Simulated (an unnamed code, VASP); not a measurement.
# TaN: VASP beside the unnamed code

```
Ta N
1.0
     2.93800    0.00000    0.00000
    -1.46900    2.54438    0.00000
     0.00000    0.00000    2.88300
Ta N
1 1
Direct
  0.33333 0.66667 0.50000
  0.00000 0.00000 0.03902
```

Change from the starting cell: all N atoms moved +0.113 Å, as atom 2 along Cartesian [0 0 1].

Alike in both runs: task single point; functional r2SCAN; k mesh 18 × 18 × 16; occupations gaussian, width 0.15 eV; no spin polarisation.

|  | VASP | unnamed code |
| --- | --- | --- |
| version | VASP 6.6.1 | unnamed code |
| potentials or method | VASP PAW PBE potentials, release 64 (Ta_sv_GW, N) | scalar-relativistic, plane waves, PAW |
| plane-wave cutoff (eV) | 770 | 500 |
| valence electrons in the cell | 18 | 18 |

VASP gave:

| Quantity | Value |
| --- | --- |
| gap on the k mesh at the Fermi level (eV) | none |
| pressure (GPa) | 2.5 |
| traceless stress, the component that is largest in VASP (GPa) | 1.24 |
| rms of the force components (eV/Å) | 0.971 |

Which values does the unnamed code return?

gap on the k mesh at the Fermi level (eV): none; pressure (GPa): 2.5; traceless stress, the component that is largest in VASP (GPa): 1.15; rms of the force components (eV/Å): 0.964.

VASP's potentials were made for PBE, not for r2SCAN. Atom by atom the forces differ by 0.007 eV/Å (rms over components). A gap of «none» marks a metal or a gap that the smearing closes.

Neither program's run includes spin-orbit coupling.

Run times:

- unnamed code: 23 s of wall time on 1 thread of a virtual AMD Turin (Zen 5), started by `dft run input.yaml --threads 1 --pin off --max-ram 2560MiB --backend cpu --events-out ev --progress --plain --runs-dir out`.

Each time is that of a single run on a host shared with other jobs, which can slow it. A time includes anything else that the run computed. The unnamed code was a development build.
